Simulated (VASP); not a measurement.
# H23C4N5O8 in VASP: further runs, part 3 of 3

VASP 6.6.1. The steps go on from the part before.

### Step 5. Single point, PBE+D3(BJ)

Input file INCAR:

```
PREC = Accurate
ENCUT = 520
EDIFF = 1E-6
ISMEAR = -1
SIGMA = 0.05
LREAL = Auto
LASPH = True
NELM = 100
ALGO = Normal
ISIF = 2
LWAVE = False
LCHARG = False
GGA = PE
IVDW = 12
NBANDS = 82
```

Input file KPOINTS:

```
regular mesh
0
Gamma
  1 1 1
```

Input file POSCAR:

```
H23C4N5O8
1.0
    7.6460270000      0.0000000000      0.0000000000
    0.0000000000      7.6460270000      0.0000000000
    0.0000000000      0.0000000000      7.6460270000
O C H N
8 4 23 5
Direct
    0.7104473997      0.8255529310      0.1467821131
    0.9491334519      0.6948576038      0.0073109865
    0.2656804639      0.6818050734      0.9232768862
    0.2549167038      0.4433282802      1.0807050511
   -0.2153929093      0.3199308608      0.4230824715
    0.0064216357      0.1858089175      0.5822108659
    0.5014368900      0.1879538223      0.4429489982
    0.5298307212     -0.0375489127      0.6279601158
    0.7980222931      0.7762985927      0.0174338908
    0.3400981974      0.5507697004      1.0025468129
   -0.0545250494      0.3011367865      0.4824466354
    0.4387245821      0.0608028196      0.5457867203
    0.8329162322      0.8556208342      0.3610764126
    0.7405806964      0.7815823826     -0.1196569146
    0.1265624618      0.7037380328      0.9605119103
    0.4875734810      0.5483501432      0.9957589739
   -0.1623980663      0.3427531710      0.1671979448
    0.0443236729      0.4060540200      0.4466764242
    0.6452632197      0.2113254374      0.4552168074
    0.2995935013      0.0657857996      0.5217873282
    1.0060388225      0.7851921004      0.4610760595
    0.9137556014      0.9881471776      0.4970293722
    0.8109963514      0.8085244794      0.5896657179
    0.8228979573      0.2907392297     -0.0457100138
    0.9499181732      0.4621223545      0.0228223102
    1.0083275929      0.2480111566      0.0902037097
    0.3251100212      0.7827594645      0.4048900167
    0.2807863483      0.6858594666      0.5709501157
    0.2779744304      0.5822631806      0.3922690830
    0.5083293585      0.6269661355      0.6578449174
    0.6807849358      0.5203486726      0.5634560276
    0.5793858693      0.4315182251      0.7181245894
    0.2890128429      0.1360837465      0.2183356140
    0.1554271257     -0.0341222965      0.2037136411
    0.2637578967      0.0530863938      0.0324613031
    0.8860549407      0.8584065947      0.4856639926
    0.9056729724      0.3351544534      0.0544073412
    0.2365280688      0.6974210266      0.4475526963
    0.6204921850      0.5498934283      0.6821581980
    0.1938784679      0.0822649462      0.1419822347
```

Potentials or basis: VASP PAW PBE potentials, release 64 (O, C, H, N).

Command:

```bash
> cat potpaw_PBE.64/O/POTCAR potpaw_PBE.64/C/POTCAR potpaw_PBE.64/H/POTCAR potpaw_PBE.64/N/POTCAR > POTCAR
> mpirun -np 1 vasp_gam > vasp.out
```

OUTCAR:

```text
PREC = Accurate
   ENCUT = 520
   EDIFF = 1E-6
   ISMEAR = -1
   LREAL = Auto
   LASPH = True
   NELM = 100
   ISIF = 2
   GGA = PE
   IVDW = 12
 IVDW          = 12

 ion  position               nearest neighbor table
   1  0.710  0.826  0.147-   9 1.25
   2  0.949  0.695  0.007-   9 1.31  15 1.40
   3  0.266  0.682  0.923-  15 1.11  10 1.30
   4  0.255  0.443  0.081-  10 1.21
   5  0.785  0.320  0.423-  11 1.32  19 1.37
   6  0.006  0.186  0.582-  11 1.26
   7  0.501  0.188  0.443-  19 1.12  12 1.34
   8  0.530  0.962  0.628-  12 1.20
   9  0.798  0.776  0.017-  14 1.14   1 1.25   2 1.31
  10  0.340  0.551  0.003-  16 1.13   4 1.21   3 1.30
  11  0.945  0.301  0.482-  18 1.14   6 1.26   5 1.32
  12  0.439  0.061  0.546-  20 1.08   8 1.20   7 1.34
  13  0.833  0.856  0.361-  36 1.04
  14  0.741  0.782  0.880-   9 1.14
  15  0.127  0.704  0.961-   3 1.11   2 1.40
  16  0.488  0.548  0.996-  10 1.13
  17  0.838  0.343  0.167-  37 1.01
  18  0.044  0.406  0.447-  11 1.14
  19  0.645  0.211  0.455-   7 1.12   5 1.37
  20  0.300  0.066  0.522-  12 1.08
  21  0.006  0.785  0.461-  36 1.09
[... 260 lines left out ...]
 Fermi energy:        -1.1534509152

 k-point     1 :       0.0000    0.0000    0.0000
  band No.  band energies     occupation
      1     -23.8155      2.00000
      2     -23.6399      2.00000
      3     -23.0989      2.00000
      4     -22.5992      2.00000
      5     -21.4353      2.00000
      6     -21.3526      2.00000
[... 60 lines left out ...]
     67       5.2055      0.00000
     68       5.2182      0.00000
 [bands above 68 left out]

------------------------ aborting loop because EDIFF is reached ----------------------------------------

 Edisp (eV)   -1.66482

 E8    (eV) :    -0.3649

  FORCE on cell =-STRESS in cart. coord.  units (eV):
  Direction    XX          YY          ZZ          XY          YZ          ZX
  --------------------------------------------------------------------------------------
  -------------------------------------------------------------------------------------
  Total      -6.84588     4.29128    -0.69987     5.21793    -2.68326     0.43820
  in kB     -24.53763    15.38119    -2.50854    18.70257    -9.61759     1.57063
  external pressure =       -3.89 kB  Pullay stress =        0.00 kB

 VOLUME and BASIS-vectors are now :
 -----------------------------------------------------------------------------
  energy-cutoff  :      520.00
  volume of cell :      447.00
      direct lattice vectors                 reciprocal lattice vectors
     7.646027000  0.000000000  0.000000000     0.130786878  0.000000000  0.000000000
     0.000000000  7.646027000  0.000000000     0.000000000  0.130786878  0.000000000
     0.000000000  0.000000000  7.646027000     0.000000000  0.000000000  0.130786878

 POSITION                                       TOTAL-FORCE (eV/Angst)
 -----------------------------------------------------------------------------------
      5.43210      6.31220      1.12230         1.129641     -0.061896     -0.066122
      7.25710      5.31290      0.05590        -0.552786      0.554212      1.215238
      2.03140      5.21310      7.05940        -0.556782      1.902447     -0.676510
      1.94910      3.38970      0.61707        -0.305990     -1.811788      1.490898
      5.99913      2.44620      3.23490         2.253247     -0.293213      0.219915
      0.04910      1.42070      4.45160        -0.787688     -0.034761     -0.500373
[... 32 lines left out ...]
      4.74430      4.20450      5.21580        -0.043499      1.356512     -1.123823
      1.48240      0.62900      1.08560        -0.525248     -0.586536      0.652398
 -----------------------------------------------------------------------------------
    total drift:                                0.020424     -0.005106     -0.005929

  FREE ENERGIE OF THE ION-ELECTRON SYSTEM (eV)
  ---------------------------------------------------
  free  energy   TOTEN  =      -221.2598034760 eV

  energy  without entropy=     -221.2598034759  energy(sigma->0) =     -221.25980348
```

stdout:

```text
POSCAR found type information on POSCAR O C H N
 POSCAR found :  4 types and      40 ions
 scaLAPACK will be used
 LDA part: xc-table for (Slater+PW92), standard interpolation
 POSCAR, INCAR and KPOINTS ok, starting setup
 FFT: planning ... GRIDC
 FFT: planning ... GRID_SOFT
 FFT: planning ... GRID
 WAVECAR not read
 entering main loop
```

Wall time 58 s (1 thread of Intel Xeon Platinum 8488C (Sapphire Rapids), shared host); peak memory 0.49 GiB.

What came out:

```yaml
Free_energy: -221.2598 eV
Pressure: -0.4 GPa
Largest_force: 3.228 eV/Å
Band_gap_on_the_k_mesh: 4.44 eV
Dispersion_energy_per_atom: -0.042 eV
```

Forces in eV/Å, atoms in the order of the input:
```
O    1.130 -0.062 -0.066
O   -0.553  0.554  1.215
O   -0.557  1.902 -0.677
O   -0.306 -1.812  1.491
O    2.253 -0.293  0.220
O   -0.788 -0.035 -0.500
O    0.513 -0.042  0.452
O    0.542 -1.568  1.538
C   -0.036 -0.666 -1.597
C    0.533  0.730 -0.267
C    0.127  0.681  0.271
C    0.645  2.074 -2.387
H   -1.367 -0.738 -0.256
H   -0.225  0.475  0.719
H    1.106 -0.740 -0.406
H   -0.617  0.151 -0.190
H   -0.932  0.319  0.928
H   -0.778 -0.205 -0.243
H   -1.184  0.180 -0.344
H   -1.182 -0.612  0.760
H   -0.437  0.494  0.857
H    0.481  0.840  1.265
H    0.296  0.446 -0.999
H    0.855  0.053  0.738
H   -0.013 -0.281  0.214
H    0.313 -0.099 -0.798
H    0.688  1.041 -0.934
H   -0.306 -0.138  1.204
H   -0.354 -0.059 -0.280
H    1.249 -0.736  0.244
H   -0.498  0.387  0.393
H   -0.616 -0.945  0.466
H   -0.092  0.345  0.378
H    0.468  0.708 -0.784
H   -0.260 -0.445 -0.324
N    0.923 -1.570 -0.733
N   -0.121 -0.257 -1.024
N   -0.333 -0.849 -0.074
N   -0.043  1.357 -1.124
N   -0.525 -0.587  0.652
```

Stress tensor (GPa, compression positive):
```
-2.45  1.87  0.16
 1.87  1.54 -0.96
 0.16 -0.96 -0.25
```

Caveat: the k points lie up to 0.82 Å⁻¹ apart; the atoms stand as in a frame of molecular dynamics.

### Step 6. The runs side by side

| cell | gap on the mesh (eV) | pressure (GPa) | largest force (eV/Å) |
| --- | --- | --- | --- |
| as given, atomic positions A | 3.89 | -0.7 | 5.28 |
| as given, atomic positions B | 3.92 | 0.6 | 4.70 |
| as given, atomic positions C | 4.26 | -1.4 | 3.56 |
| as given, atomic positions D | 4.44 | -0.4 | 3.23 |

Alike in all rows: task single point; level PBE+D3(BJ); potentials or basis VASP PAW PBE potentials, release 64 (O, C, H, N); no spin polarisation; k mesh 1 × 1 × 1; cutoff (eV) 520; smearing fermi-dirac 0.05 eV.

Caveats: all runs use coarse meshes; the atoms stand as in a frame of molecular dynamics (at least some runs).

Total energies depend on the potentials used, so only differences within one code and one set of settings carry meaning.
